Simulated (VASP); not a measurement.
## GaN: single point with r2SCAN+rVV10

The system is GaN.

```
CELL_PARAMETERS angstrom
0.00000 2.22304 2.22304
2.22304 0.00000 2.22304
2.22304 2.22304 0.00000
ATOMIC_POSITIONS crystal
Ga 0.00000 0.00000 0.00000
N 0.25000 0.25000 0.25000
```

```
Program                : VASP 6.6.1
Task                   : single point
Functional             : r2SCAN
Dispersion             : rVV10
Potentials or basis    : VASP PAW PBE potentials, release 64 (Ga_d, N_h)
Cutoff                 : 1460 eV
k mesh                 : 10 × 10 × 10
Occupations            : fermi-dirac, width 0.05 eV
Spin                   : no spin polarisation
Dipole correction      : no
Further INCAR settings : ALGO = Normal; EDIFF = 1e-06; NBANDS = 16
```

```json
{"Pressure": "7.1 GPa", "Band gap on the k mesh": "2.35 eV"}
```

Levels at points of the mesh, in eV from the valence-band top:
| k point | band 5 | band 6 | band 7 | band 8 | band 9 | band 10 | band 11 | band 12 | band 13 | band 14 |
| --- | --- | --- | --- | --- | --- | --- | --- | --- | --- | --- |
| (0.00, 0.00, 0.00) | -13.45 | -13.45 | 0.00 | 0.00 | 0.00 | 2.35 | 11.26 | 11.26 | 11.26 | 19.06 |
| (0.50, 0.00, 0.00) | -13.40 | -12.32 | -7.45 | -1.05 | -1.05 | 5.43 | 9.62 | 11.19 | 11.19 | 16.81 |
| (0.50, 0.50, 0.00) | -13.36 | -11.95 | -6.40 | -2.94 | -2.94 | 3.73 | 7.47 | 12.85 | 15.38 | 15.38 |

Run time: 8.9 min on 1 thread of Intel(R) Xeon(R) Platinum 8259CL CPU @ 2.50GHz (Skylake/Cascade Lake), with other jobs on the host, peak memory 0.52 GiB.

Caveat: the cell stands under pressure; the PAW data sets were made with another functional, which shifts forces and pressure a little.
